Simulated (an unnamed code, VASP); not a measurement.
# La2O3: VASP beside the unnamed code

```
La O
1.0
     3.93510   -0.08500    0.00000
    -2.04116    3.45040    0.00000
     0.00000    0.00000    6.12623
La O
2 3
Direct
  0.65804 0.33334 0.75371
  0.34196 0.66666 0.24629
  0.66287 0.33300 0.35386
  0.33713 0.66700 0.64614
  0.00000 0.00000 0.00000
```

Change from the starting cell: shear_xy strain -4.3%.

Alike in both runs: task single point; functional r2SCAN; k mesh 12 × 12 × 4; no spin polarisation.

```csv
,VASP,unnamed code
version,VASP 6.6.1,unnamed code
potentials or method,"VASP PAW PBE potentials, release 64 (La, O)","plane waves, PAW"
plane-wave cutoff (eV),660,500
occupations,"gaussian, width 0.01 eV",fixed
valence electrons in the cell,40,40
```

|  | VASP | unnamed code | unnamed code less VASP |
| --- | --- | --- | --- |
| gap on the k mesh at the Fermi level (eV) | 4.19 | 4.17 | -0.023 |
| pressure (GPa) | -0.5 | 0.1 | +0.65 |
| traceless stress, the component that is largest in VASP (GPa) | 1.86 | 1.84 | -0.015 |
| rms of the force components (eV/Å) | 0.012 | 0.001 | -0.0104 |

VASP's potentials were made for PBE, not for r2SCAN. Atom by atom the forces differ by 0.011 eV/Å (rms over components).

Spin-orbit coupling is off throughout.

Cost of the runs:

|  | VASP | unnamed code |
| --- | --- | --- |
| wall time | not given | 64 s |
| run on | 4 cores (one MPI rank each) | 4 threads |
| processor | virtual AMD Turin | AMD EPYC (Zen 3) |
| launch command | `mpirun -np 4 vasp_std > vasp.out` | `dft run input.yaml --threads 4 --pin off --max-ram 4608MiB --backend cpu --events-out ev --progress --plain --runs-dir out` |

Each run was timed once on a shared host, so it is rough. A time includes anything else that the run computed. The unnamed code was a development build.
